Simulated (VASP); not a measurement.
# Ag (P6_3/mmc) in VASP: notebook

Ag is run at these levels: r2SCAN; tasks: single point.

Program: VASP 6.6.1. These are calculated values, not measurements. Logs are shortened: lines on timing, memory, paths and dates and some standing lists are left out, and cuts for length are marked.

## 1. The cell of the first run

The structure is hexagonal, space group P6_3/mmc (No. 194). The conventional cell has a = 2.943 Å, b = 2.943 Å, c = 4.655 Å, α = 90.00°, β = 90.00°, γ = 120.00°. Within 3.8 Å of Ag (site symmetry -6m2) lie 12 Ag at 2.88 to 2.94 Å.

This isn't the form of Ag at room conditions, which is fcc.

## 2. Single point, r2SCAN

Contents of POSCAR:

```
Ag
1.0
    2.9431803835      0.0000000000      0.0000000000
   -1.4715901917      2.5488689800      0.0000000000
    0.0000000000      0.0000000000      4.6553916263
Ag
2
Direct
    0.3333333333      0.6666666667      0.2500000000
    0.6666666667      0.3333333333      0.7500000000
```

Contents of INCAR.step1:

```
ALGO = Normal
EDIFF = 1E-5
ENCUT = 550
GGA = PE
GGA_COMPAT = F
ISMEAR = 0
LASPH = T
LCHARG = F
LREAL = F
LWAVE = T
NBANDS = 18
NELM = 120
PREC = Accurate
SIGMA = 0.1
```

Contents of INCAR.step2:

```
ALGO = Normal
EDIFF = 1E-6
ENCUT = 550
GGA_COMPAT = F
ISIF = 2
ISMEAR = 0
ISTART = 1
LASPH = T
LCHARG = T
LELF = T
LMIXTAU = T
LREAL = F
LVHAR = T
LWAVE = F
METAGGA = R2SCAN
NBANDS = 18
NELM = 120
PREC = Accurate
SIGMA = 0.1
```

Contents of KPOINTS:

```
k-points
0
Gamma
  6 6 4
```

Potentials or basis: VASP PAW PBE potentials, release 64 (Ag).

Started as:

```
$ cat potpaw_PBE.64/Ag/POTCAR > POTCAR
$ cp INCAR.step1 INCAR
$ mpirun -np 1 vasp_std > vasp.out
$ cp INCAR.step2 INCAR
$ mpirun -np 1 vasp_std > vasp.out
```

OUTCAR:

```text
EDIFF = 1E-6
   ENCUT = 550
   ISIF = 2
   ISMEAR = 0
   ISTART = 1
   LASPH = T
   LREAL = F
   METAGGA = R2SCAN
   NELM = 120
   PREC = Accurate

 ion  position               nearest neighbor table
   1  0.333  0.667  0.250-   2 2.88   2 2.88   2 2.88   2 2.88   2 2.88   2 2.88
   2  0.667  0.333  0.750-   1 2.88   1 2.88   1 2.88   1 2.88   1 2.88   1 2.88

  LATTYP: Found a hexagonal cell.
 ALAT       =     2.9431803835
 C/A-ratio  =     1.5817554549

  Lattice vectors:

 A1 = (   2.9431803835,   0.0000000000,   0.0000000000)
 A2 = (  -1.4715901917,   2.5488689800,   0.0000000000)
 A3 = (   0.0000000000,   0.0000000000,   4.6553916263)

Analysis of symmetry for initial positions (statically):
=====================================================================
 Subroutine PRICEL returns:
 Original cell was already a primitive cell.

 Routine SETGRP: Setting up the symmetry group for a
 hexagonal supercell.

 Subroutine GETGRP returns: Found 24 space group operations
 (whereof 12 operations were pure point group operations)
 out of a pool of 24 trial point group operations.

The static configuration has the point symmetry D_3d.
 The point group associated with its full space group is D_6h.

Analysis of symmetry for dynamics (positions and initial velocities):
=====================================================================
 Subroutine PRICEL returns:
 Original cell was already a primitive cell.

 Routine SETGRP: Setting up the symmetry group for a
 hexagonal supercell.

 Subroutine GETGRP returns: Found 24 space group operations
 (whereof 12 operations were pure point group operations)
 out of a pool of 24 trial point group operations.

The dynamic configuration has the point symmetry D_3d.
 The point group associated with its full space group is D_6h.

 Subroutine INISYM returns: Found 24 space group operations
 (whereof 12 operations are pure point group operations),
 and found     1 'primitive' translations

----------------------------------------------------------------------------------------

                                     Primitive cell

  volume of cell :      34.9237

  direct lattice vectors                    reciprocal lattice vectors
     2.943180384  0.000000000  0.000000000     0.339768505  0.196165438  0.000000000
    -1.471590192  2.548868980  0.000000000     0.000000000  0.392330876  0.000000000
     0.000000000  0.000000000  4.655391626     0.000000000  0.000000000  0.214804700

  length of vectors
     2.943180384  2.943180383  4.655391626     0.392330876  0.392330876  0.214804700

  position of ions in fractional coordinates (direct lattice)
     0.333333333  0.666666667  0.250000000
     0.666666667  0.333333333  0.750000000

  ion indices of the primitive-cell ions
   primitive index   ion index
                 1           1
                 2           2

----------------------------------------------------------------------------------------

 KPOINTS: k-points

Automatic generation of k-mesh.
 Grid dimensions read from file:
 generate k-points for:    6    6    4

 Generating k-lattice:

  Cartesian coordinates                     Fractional coordinates (reciprocal lattice)
     0.056628084  0.032694240  0.000000000     0.166666667 -0.000000000  0.000000000
     0.000000000  0.065388479  0.000000000     0.000000000  0.166666667  0.000000000
     0.000000000  0.000000000  0.053701175     0.000000000  0.000000000  0.250000000

  Length of vectors
     0.065388479  0.065388479  0.053701175

  Shift w.r.t. Gamma in fractional coordinates (k-lattice)
     0.000000000  0.000000000  0.000000000

 Subroutine IBZKPT returns following result:
 ===========================================

 Found     21 irreducible k-points:

 Following reciprocal coordinates:
            Coordinates               Weight
  0.000000  0.000000  0.000000      1.000000
  0.166667  0.000000  0.000000      6.000000
  0.333333  0.000000  0.000000      6.000000
  0.500000  0.000000  0.000000      3.000000
  0.166667  0.166667  0.000000      6.000000
  0.333333  0.166667  0.000000     12.000000
[... 13 lines left out ...]
  0.333333  0.166667  0.500000     12.000000
  0.333333  0.333333  0.500000      2.000000
   k-points           NKPTS =     21   k-points in BZ     NKDIM =     21   number of bands    NBANDS=     18
   number of dos      NEDOS =    301   number of ions     NIONS =      2
   total plane-waves  NPLWV =  20736
   dimension x,y,z NGX =    24 NGY =   24 NGZ =   36
   dimension x,y,z NGXF=    48 NGYF=   48 NGZF=   72
   ions per type =               2
   NGX,Y,Z   is equivalent  to a cutoff of  13.56, 13.56, 12.86 a.u.
   NGXF,Y,Z  is equivalent  to a cutoff of  27.11, 27.11, 25.71 a.u.
 SYSTEM =  unknown system
   PREC   = accura    normal or accurate (medium, high low for compatibility)
   ISTART =      1    job   : 0-new  1-cont  2-samecut
   ICHARG =      0    charge: 1-file 2-atom 10-const
   ISPIN  =      1    spin polarized calculation?
   LNONCOLLINEAR =      F non collinear calculations
   LSORBIT =      F    spin-orbit coupling
   LASPH  =      T    aspherical Exc in radial PAW
   ENCUT  =  550.0 eV  40.42 Ry    6.36 a.u.   5.63  5.63  8.90*2*pi/ulx,y,z
   NELM   =    120;   NELMIN=  2; NELMDL=  0     # of ELM steps
   EDIFF  = 0.1E-05   stopping-criterion for ELM
   LREAL  =      F    real-space projection
   EDIFFG = 0.1E-04   stopping-criterion for IOM
   NSW    =      0    number of steps for IOM
   IBRION =     -1    ionic relax: 0-MD 1-quasi-New 2-CG
   NFREE  =      0    steps in history (QN), initial steepest desc. (CG)
   ISIF   =      2    stress and relaxation
   ISYM   =      2    0-nonsym 1-usesym 2-fastsym
   POTIM  = 0.5000    time-step for ionic-motion
   TEBEG  =    0.0;   TEEND  =   0.0 temperature during run
   PSTRESS=    0.0 pullay stress
   NELECT =      22.0000    total number of electrons
   NUPDOWN=      -1.0000    fix difference up-down
   EMIN   =  10.00;   EMAX   =-10.00  energy-range for DOS
   EFERMI =   0.00;   METHOD = LEGACY
   ISMEAR =     0;   SIGMA  =   0.10  broadening in eV -4-tet -1-fermi 0-gaus
   EFERMI_NEDOS =   21; number of points for ismear=-14 and -15
   IALGO  =     38    algorithm
   IMIX   =      4    mixing-type and parameters
     AMIX     =   0.40;   BMIX     =  1.00
     AMIX_MAG =   1.60;   BMIX_MAG =  1.00
  volume/ion in A,a.u.               =      17.46       117.84
  Fermi-wavevector in a.u.,A,eV,Ry     =   1.403381  2.652005 26.796369  1.969478
  Thomas-Fermi vector in A             =   2.526048
   LORBIT       =      0    0 simple, 1 ext, 2 COOP (PROOUT), +10 PAW based schemes
   METAGGA = R2SCAN    functional components
   LHFCALC =     F    Hartree Fock is set to
   AEXX    =    0.0000 exact exchange contribution
   IVDW    =     0    specifies the selected vdW correction
   LEPSILON=     F    determine dielectric tensor
   LRPA    =     F    only Hartree local field effects (RPA)
 non-spin polarized calculation
 Gauss-broadening in eV      SIGMA  =   0.10
  energy-cutoff  :      550.00
  volume of cell :       34.92
 maximum number of plane-waves:      1037
 NGX is ok and might be reduce to    24
   NGX = 11   NGY = 11   NGZ = 17

 number of electron      22.0000009 magnetization

 Free energy of the ion-electron system (eV)
  ---------------------------------------------------
  ext. energy  EPLUGINS =         0.00000000
  ---------------------------------------------------
  free energy    TOTEN  =       -42.67393594 eV

  energy without entropy =      -42.67181969  energy(sigma->0) =      -42.67287781

 E-fermi :   7.8984     XC(G=0): -12.7884

 val. band max:        7.7760880866   @ k =   0.3333   0.1667   0.2500
 cond. band min:       8.0944785122   @ k =   0.0000   0.0000   0.0000
 fundamental gap:      0.3183904256
 Fermi energy:         7.8984213732

 k-point     1 :       0.0000    0.0000    0.0000
  band No.  band energies     occupation
      1       0.3388      2.00000
      2       1.5592      2.00000
      3       3.1655      2.00000
      4       3.1655      2.00000
      5       3.1981      2.00000
      6       3.4272      2.00000
[... 10 lines left out ...]
     17      26.4562      0.00000
     18      26.8806      0.00000

 k-point     2 :       0.1667    0.0000    0.0000
  band No.  band energies     occupation
      1       1.0469      2.00000
      2       1.8807      2.00000
      3       2.8266      2.00000
      4       3.2284      2.00000
      5       3.3160      2.00000
      6       3.4168      2.00000
[... 10 lines left out ...]
     17      26.2222      0.00000
     18      27.0448      0.00000

 k-point     3 :       0.3333    0.0000    0.0000
  band No.  band energies     occupation
      1       1.7932      2.00000
      2       1.9958      2.00000
      3       2.3116      2.00000
      4       3.0880      2.00000
      5       3.3708      2.00000
      6       3.5114      2.00000
[... 10 lines left out ...]
     17      21.9094      0.00000
     18      25.1058      0.00000

 k-point     4 :       0.5000    0.0000    0.0000
  band No.  band energies     occupation
      1       1.5945      2.00000
      2       1.9279      2.00000
      3       1.9775      2.00000
      4       2.9450      2.00000
      5       3.4732      2.00000
      6       3.6584      2.00000
[... 312 lines left out ...]
      4       2.9526      2.00000
      5       3.0176      2.00000
      6       3.0176      2.00000
[... 10 lines left out ...]
     17      21.7986      0.00000
     18      21.7986      0.00000

 k-point    20 :       0.3333    0.1667    0.5000
  band No.  band energies     occupation
      1       1.9673      2.00000
      2       1.9673      2.00000
      3       2.5964      2.00000
      4       2.5964      2.00000
      5       3.5204      2.00000
      6       3.5204      2.00000
[... 10 lines left out ...]
     17      23.5126      0.00000
     18      23.5126      0.00000

 k-point    21 :       0.3333    0.3333    0.5000
  band No.  band energies     occupation
      1       2.2609      2.00000
      2       2.2609      2.00000
      3       2.7160      2.00000
      4       2.7160      2.00000
      5       3.2790      2.00000
      6       3.2790      2.00000
[... 10 lines left out ...]
     17      25.5965      0.00000
     18      25.5965      0.00000

------------------------ aborting loop because EDIFF is reached ----------------------------------------

  FORCE on cell =-STRESS in cart. coord.  units (eV):
  Direction    XX          YY          ZZ          XY          YZ          ZX
  --------------------------------------------------------------------------------------
  -------------------------------------------------------------------------------------
  Total        0.0356251      0.0356251      0.0852821      0.0000000      0.0000000      0.0000000
  in kB        1.6343560      1.6343560      3.9124432      0.0000000      0.0000000      0.0000000
  external PRESSURE =       2.3937184 kB  Pullay stress =       0.0000000 kB

 VOLUME and BASIS-vectors are now :
 -----------------------------------------------------------------------------
  energy-cutoff  :      550.00
  volume of cell :       34.92
      direct lattice vectors                 reciprocal lattice vectors
     2.943180384  0.000000000  0.000000000     0.339768505  0.196165438  0.000000000
    -1.471590192  2.548868980  0.000000000     0.000000000  0.392330876  0.000000000
     0.000000000  0.000000000  4.655391626     0.000000000  0.000000000  0.214804700

 POSITION                                       TOTAL-FORCE (eV/Angst)
 -----------------------------------------------------------------------------------
     -0.00000      1.69925      1.16385         0.000000      0.000000      0.000000
      1.47159      0.84962      3.49154        -0.000000     -0.000000      0.000000
 -----------------------------------------------------------------------------------
    total drift:                               -0.000000      0.000000     -0.000000

  FREE ENERGIE OF THE ION-ELECTRON SYSTEM (eV)
  ---------------------------------------------------
  free  energy   TOTEN  =       -42.6739359385 eV

  energy  without entropy=      -42.6718196883  energy(sigma->0) =      -42.67287781
```

Wall time 44 s (1 thread of Intel Xeon 8481C, shared host); peak memory 0.16 GiB.

What came out:

```yaml
Free_energy: -42.6739 eV
Pressure: 0.2 GPa
Band_gap_on_the_k_mesh: zero (bands 11 and 12 overlap by 7.73 eV)
```

Caveat: the k points lie up to 0.41 Å⁻¹ apart, too coarse for converged energies and pressures of a metal; the PAW data sets were made with another functional, which shifts forces and pressure a little.

## 3. Single point, r2SCAN

This run uses another cell than the first one, of 17.33 Å³/atom.

Contents of POSCAR:

```
Ag
1.0
    2.9038645742      0.0000000000      0.0000000000
   -1.4519322871      2.5148204904      0.0000000000
    0.0000000000      0.0000000000      4.7472380998
Ag
2
Direct
    0.3333333333      0.6666666667      0.2500000000
    0.6666666667      0.3333333333      0.7500000000
```

Contents of INCAR.step1:

```
SYSTEM = Ag
  PREC = Accurate
  ENCUT = 520
  ISMEAR = 0
  SIGMA = 0.1
  LREAL = .FALSE.
  LASPH = .TRUE.
  NELM = 60
  NBANDS = 18
  GGA = PE
  ALGO = Normal
  EDIFF = 1E-4
  LWAVE = .TRUE.
  LCHARG = .FALSE.
```

Contents of INCAR.step2:

```
SYSTEM = Ag
  PREC = Accurate
  ENCUT = 520
  EDIFF = 1E-6
  ISMEAR = 0
  SIGMA = 0.1
  LREAL = .FALSE.
  LASPH = .TRUE.
  NELM = 60
  ALGO = Normal
  ISIF = 2
  LWAVE = .FALSE.
  LCHARG = .TRUE.
  METAGGA = R2SCAN
  LMIXTAU = .TRUE.
  LELF = .TRUE.
  LVHAR = .TRUE.
  NBANDS = 18
  ISTART = 1
```

Contents of KPOINTS:

```
Automatic mesh
0
G
  18 18 10
  0 0 0
```

Potentials or basis: VASP PAW PBE potentials, release 64 (Ag).

Started as:

```
$ cat potpaw_PBE.64/Ag/POTCAR > POTCAR
$ cp INCAR.step1 INCAR
$ mpirun -np 1 vasp_std > vasp.out
$ cp INCAR.step2 INCAR
$ mpirun -np 1 vasp_std > vasp.out
```

OUTCAR:

```text
SYSTEM = Ag
   PREC = Accurate
   ENCUT = 520
   EDIFF = 1E-6
   ISMEAR = 0
   LREAL = .FALSE.
   LASPH = .TRUE.
   NELM = 60
   ISIF = 2
   METAGGA = R2SCAN
   ISTART = 1

 ion  position               nearest neighbor table
   1  0.333  0.667  0.250-   2 2.91   2 2.91   2 2.91   2 2.91   2 2.91   2 2.91
   2  0.667  0.333  0.750-   1 2.91   1 2.91   1 2.91   1 2.91   1 2.91   1 2.91

  LATTYP: Found a hexagonal cell.
 ALAT       =     2.9038645742
 C/A-ratio  =     1.6348001012

  Lattice vectors:

 A1 = (   2.9038645742,   0.0000000000,   0.0000000000)
 A2 = (  -1.4519322871,   2.5148204904,   0.0000000000)
 A3 = (   0.0000000000,   0.0000000000,   4.7472380998)

Analysis of symmetry for initial positions (statically):
=====================================================================
 Subroutine PRICEL returns:
 Original cell was already a primitive cell.

 Routine SETGRP: Setting up the symmetry group for a
 hexagonal supercell.

 Subroutine GETGRP returns: Found 24 space group operations
 (whereof 12 operations were pure point group operations)
 out of a pool of 24 trial point group operations.

The static configuration has the point symmetry D_3d.
[... 162 lines left out ...]
  energy without entropy =      -42.70226761  energy(sigma->0) =      -42.70417450

 E-fermi :   8.1962     XC(G=0): -12.8505

 val. band max:        8.1669901836   @ k =   0.0556  -0.0000   0.0000
 cond. band min:       8.1994764810   @ k =   0.4444   0.0556   0.2000
 fundamental gap:      0.0324862975
 Fermi energy:         8.1961583718

 k-point     1 :       0.0000    0.0000    0.0000
  band No.  band energies     occupation
      1       0.3741      2.00000
      2       1.5803      2.00000
      3       3.1187      2.00000
      4       3.2153      2.00000
      5       3.2153      2.00000
      6       3.4503      2.00000
[... 481 lines left out ...]
      5       3.4532      2.00000
      6       3.6486      2.00000
[... 10 lines left out ...]
     17      19.5313      0.00000
     18      23.8337      0.00000

 [... further k-points ...]

------------------------ aborting loop because EDIFF is reached ----------------------------------------

  FORCE on cell =-STRESS in cart. coord.  units (eV):
  Direction    XX          YY          ZZ          XY          YZ          ZX
  --------------------------------------------------------------------------------------
  -------------------------------------------------------------------------------------
  Total        0.0258434      0.0258434      0.0305697      0.0000000      0.0000000      0.0000000
  in kB        1.1943603      1.1943603      1.4127881      0.0000000      0.0000000      0.0000000
  external PRESSURE =       1.2671696 kB  Pullay stress =       0.0000000 kB

 VOLUME and BASIS-vectors are now :
 -----------------------------------------------------------------------------
  energy-cutoff  :      520.00
  volume of cell :       34.67
      direct lattice vectors                 reciprocal lattice vectors
     2.903864574  0.000000000  0.000000000     0.344368676  0.198821348  0.000000000
    -1.451932287  2.514820490  0.000000000     0.000000000  0.397642696  0.000000000
     0.000000000  0.000000000  4.747238100     0.000000000  0.000000000  0.210648798

 POSITION                                       TOTAL-FORCE (eV/Angst)
 -----------------------------------------------------------------------------------
     -0.00000      1.67655      1.18681         0.000000      0.000000      0.000000
      1.45193      0.83827      3.56043        -0.000000     -0.000000      0.000000
 -----------------------------------------------------------------------------------
    total drift:                               -0.000000      0.000000     -0.000000

  FREE ENERGIE OF THE ION-ELECTRON SYSTEM (eV)
  ---------------------------------------------------
  free  energy   TOTEN  =       -42.7060813916 eV

  energy  without entropy=      -42.7022676088  energy(sigma->0) =      -42.70417450
```

Wall time 11 min (1 thread of Oxide Virtual Turin-like, shared host); peak memory 0.21 GiB.

What came out:

| Quantity | Value |
| --- | --- |
| Free energy | -42.7061 eV |
| Pressure | 0.1 GPa |
| Band gap on the k mesh | zero (bands 11 and 12 overlap by 7.93 eV) |

Caveat: the PAW data sets were made with another functional, which shifts forces and pressure a little.

The gap in the log of VASP goes by the Fermi energy; the results here count the filled bands.